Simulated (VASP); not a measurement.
# Ir (P6_3/mmc) in VASP: single point with PBE

Aim: the single point of Ir with PBE.

Program: VASP 6.6.1. These are calculated values, not measurements. Logs are shortened: lines on timing, memory, paths and dates and some standing lists are left out, and cuts for length are marked.

## Step 1: The cell of the first run

It takes space group P6_3/mmc (No. 194, hexagonal). The conventional cell has a = 2.751 Å, b = 2.751 Å, c = 4.105 Å, α = 90.00°, β = 90.00°, γ = 120.00°. Ir (site symmetry -6m2) has 12 Ir at 2.60 to 2.75 Å within 3.4 Å.

This isn't the form of Ir at room conditions, which is fcc.

## Step 2: Single point, PBE

The input, INCAR:

```
SYSTEM = Ir
ALGO     = Normal         ! electronic algorithm
EDIFF    = 1E-6           ! SCF threshold, eV
ENCUT    = 500            ! plane-wave cutoff, eV
GGA      = PE             ! functional
GGA_COMPAT= .FALSE.      
ISIF     = 2              ! what is computed and relaxed
ISMEAR   = 0              ! smearing method
LASPH    = .TRUE.         ! aspherical terms in the spheres
LCHARG   = .FALSE.        ! write CHGCAR
LREAL    = .FALSE.        ! projectors in reciprocal space
LWAVE    = .FALSE.        ! write WAVECAR
NBANDS   = 16             ! bands
NELM     = 120            ! most SCF steps
PREC     = Accurate       ! precision mode
SIGMA    = 0.15           ! smearing width, eV
```

The input, KPOINTS:

```
k-points
0
G
  22 22 15
  0 0 0
```

The input, POSCAR:

```
Ir
1.0
    2.7513778946      0.0000000000      0.0000000000
   -1.3756889473      2.3827631521      0.0000000000
    0.0000000000      0.0000000000      4.1053068000
Ir
2
Direct
    0.6666666667      0.3333333333      0.7500000000
    0.3333333333      0.6666666667      0.2500000000
```

Potentials or basis: VASP PAW PBE potentials, release 64 (Ir).

On the command line:

```
$ cat potpaw_PBE.64/Ir/POTCAR > POTCAR
$ mpirun -np 1 vasp_std > vasp.out
```

OUTCAR:

```text
SYSTEM = Ir
   EDIFF = 1E-6
   ENCUT = 500
   GGA = PE
   ISIF = 2
   ISMEAR = 0
   LASPH = .TRUE.
   LREAL = .FALSE.
   NELM = 120
   PREC = Accurate

 ion  position               nearest neighbor table
   1  0.667  0.333  0.750-   2 2.60   2 2.60   2 2.60   2 2.60   2 2.60   2 2.60
   2  0.333  0.667  0.250-   1 2.60   1 2.60   1 2.60   1 2.60   1 2.60   1 2.60

  LATTYP: Found a hexagonal cell.
 ALAT       =     2.7513778946
 C/A-ratio  =     1.4920912202

  Lattice vectors:

 A1 = (   2.7513778946,   0.0000000000,   0.0000000000)
 A2 = (  -1.3756889473,   2.3827631521,   0.0000000000)
 A3 = (   0.0000000000,   0.0000000000,   4.1053068000)

Analysis of symmetry for initial positions (statically):
=====================================================================
 Subroutine PRICEL returns:
 Original cell was already a primitive cell.

 Routine SETGRP: Setting up the symmetry group for a
 hexagonal supercell.

 Subroutine GETGRP returns: Found 24 space group operations
 (whereof 12 operations were pure point group operations)
 out of a pool of 24 trial point group operations.

The static configuration has the point symmetry D_3d.
 The point group associated with its full space group is D_6h.

Analysis of symmetry for dynamics (positions and initial velocities):
=====================================================================
 Subroutine PRICEL returns:
 Original cell was already a primitive cell.

 Routine SETGRP: Setting up the symmetry group for a
 hexagonal supercell.

 Subroutine GETGRP returns: Found 24 space group operations
 (whereof 12 operations were pure point group operations)
 out of a pool of 24 trial point group operations.

The dynamic configuration has the point symmetry D_3d.
 The point group associated with its full space group is D_6h.

 Subroutine INISYM returns: Found 24 space group operations
 (whereof 12 operations are pure point group operations),
 and found     1 'primitive' translations

----------------------------------------------------------------------------------------

                                     Primitive cell

  volume of cell :      26.9139

  direct lattice vectors                    reciprocal lattice vectors
     2.751377895  0.000000000  0.000000000     0.363454254  0.209840411  0.000000000
    -1.375688947  2.382763152  0.000000000     0.000000000  0.419680823  0.000000000
     0.000000000  0.000000000  4.105306800     0.000000000  0.000000000  0.243587154

  length of vectors
     2.751377895  2.751377895  4.105306800     0.419680823  0.419680823  0.243587154

  position of ions in fractional coordinates (direct lattice)
[... 77 lines left out ...]
   ENCUT  =  500.0 eV  36.75 Ry    6.06 a.u.   5.02  5.02  7.48*2*pi/ulx,y,z
   NELM   =    120;   NELMIN=  2; NELMDL= -5     # of ELM steps
   EDIFF  = 0.1E-05   stopping-criterion for ELM
   LREAL  =      F    real-space projection
   EDIFFG = 0.1E-04   stopping-criterion for IOM
   NSW    =      0    number of steps for IOM
   IBRION =     -1    ionic relax: 0-MD 1-quasi-New 2-CG
   NFREE  =      0    steps in history (QN), initial steepest desc. (CG)
   ISIF   =      2    stress and relaxation
   ISYM   =      2    0-nonsym 1-usesym 2-fastsym
   POTIM  = 0.5000    time-step for ionic-motion
   TEBEG  =    0.0;   TEEND  =   0.0 temperature during run
   PSTRESS=    0.0 pullay stress
   NELECT =      18.0000    total number of electrons
   NUPDOWN=      -1.0000    fix difference up-down
   EMIN   =  10.00;   EMAX   =-10.00  energy-range for DOS
   EFERMI =   0.00;   METHOD = LEGACY
   ISMEAR =     0;   SIGMA  =   0.15  broadening in eV -4-tet -1-fermi 0-gaus
   EFERMI_NEDOS =   21; number of points for ismear=-14 and -15
   IALGO  =     38    algorithm
   IMIX   =      4    mixing-type and parameters
     AMIX     =   0.40;   BMIX     =  1.00
     AMIX_MAG =   1.60;   BMIX_MAG =  1.00
  volume/ion in A,a.u.               =      13.46        90.81
  Fermi-wavevector in a.u.,A,eV,Ry     =   1.431661  2.705446 27.887211  2.049652
  Thomas-Fermi vector in A             =   2.551373
   LORBIT       =      0    0 simple, 1 ext, 2 COOP (PROOUT), +10 PAW based schemes
   GGA     = PE    functional components
   LHFCALC =     F    Hartree Fock is set to
   AEXX    =    0.0000 exact exchange contribution
   IVDW    =     0    specifies the selected vdW correction
   LEPSILON=     F    determine dielectric tensor
   LRPA    =     F    only Hartree local field effects (RPA)
 non-spin polarized calculation
 Gauss-broadening in eV      SIGMA  =   0.15
  energy-cutoff  :      500.00
  volume of cell :       26.91
 maximum number of plane-waves:       707
 NGX is ok and might be reduce to    20

 number of electron      17.9999998 magnetization

 Free energy of the ion-electron system (eV)
  ---------------------------------------------------
  ext. energy  EPLUGINS =         0.00000000
  ---------------------------------------------------
  free energy    TOTEN  =       -17.15245981 eV

  energy without entropy =      -17.12376427  energy(sigma->0) =      -17.13811204

 E-fermi :  11.4987     XC(G=0): -14.2782

 val. band max:       11.4974508368   @ k =   0.2727   0.0909   0.4667
 cond. band min:      11.4991964393   @ k =   0.4545   0.0000   0.0000
 fundamental gap:      0.0017456025
 Fermi energy:        11.4986879436

 k-point     1 :       0.0000    0.0000    0.0000
  band No.  band energies     occupation
      1      -0.3649      2.00000
      2       2.7711      2.00000
      3       7.1779      2.00000
      4       7.1779      2.00000
      5       8.0672      2.00000
      6       8.0941      2.00000
[... 433 lines left out ...]
      3       5.8649      2.00000
      4       6.5709      2.00000
      5       7.2343      2.00000
      6       7.6555      2.00000
[... 8 lines left out ...]
     15      27.3172      0.00000
     16      29.1186      0.00000

 [... further k-points ...]
[... 5 lines left out ...]
  --------------------------------------------------------------------------------------
  -------------------------------------------------------------------------------------
  Total        4.3708528      4.3708528     10.5983019      0.0000000      0.0000000      0.0000000
  in kB      260.1956448    260.1956447    630.9139543      0.0000000      0.0000000      0.0000000
  external PRESSURE =     383.7684146 kB  Pullay stress =       0.0000000 kB

 VOLUME and BASIS-vectors are now :
 -----------------------------------------------------------------------------
  energy-cutoff  :      500.00
  volume of cell :       26.91
      direct lattice vectors                 reciprocal lattice vectors
     2.751377895  0.000000000  0.000000000     0.363454254  0.209840411  0.000000000
    -1.375688947  2.382763152  0.000000000     0.000000000  0.419680823  0.000000000
     0.000000000  0.000000000  4.105306800     0.000000000  0.000000000  0.243587154

 POSITION                                       TOTAL-FORCE (eV/Angst)
 -----------------------------------------------------------------------------------
      1.37569      0.79425      3.07898         0.000000      0.000000      0.000000
     -0.00000      1.58851      1.02633        -0.000000     -0.000000      0.000000
 -----------------------------------------------------------------------------------
    total drift:                               -0.000000      0.000000     -0.000000

  FREE ENERGIE OF THE ION-ELECTRON SYSTEM (eV)
  ---------------------------------------------------
  free  energy   TOTEN  =       -17.1524598098 eV

  energy  without entropy=      -17.1237642733  energy(sigma->0) =      -17.13811204
```

stdout:

```text
POSCAR found type information on POSCAR Ir
 POSCAR found :  1 types and       2 ions
 scaLAPACK will be used
 LDA part: xc-table for (Slater+PW92), standard interpolation
 POSCAR, INCAR and KPOINTS ok, starting setup
 FFT: planning ... GRIDC
 FFT: planning ... GRID_SOFT
 FFT: planning ... GRID
 WAVECAR not read
 entering main loop
```

Wall time 72 s (1 thread of Intel Xeon Platinum 8488C (Sapphire Rapids), shared host); peak memory 0.25 GiB.

What came out:

```yaml
Free_energy: -17.1525 eV
Pressure: 38.4 GPa
Band_gap_on_the_k_mesh: zero (bands 9 and 10 overlap by 3.27 eV)
```

Stress tensor (GPa, compression positive):
```
26.02  0.00  0.00
 0.00 26.02  0.00
 0.00  0.00 63.09
```

Caveat: the stress differs along the axes, from 26 to 63 GPa; spin-orbit coupling is left out, which moves the levels of the heavy elements.
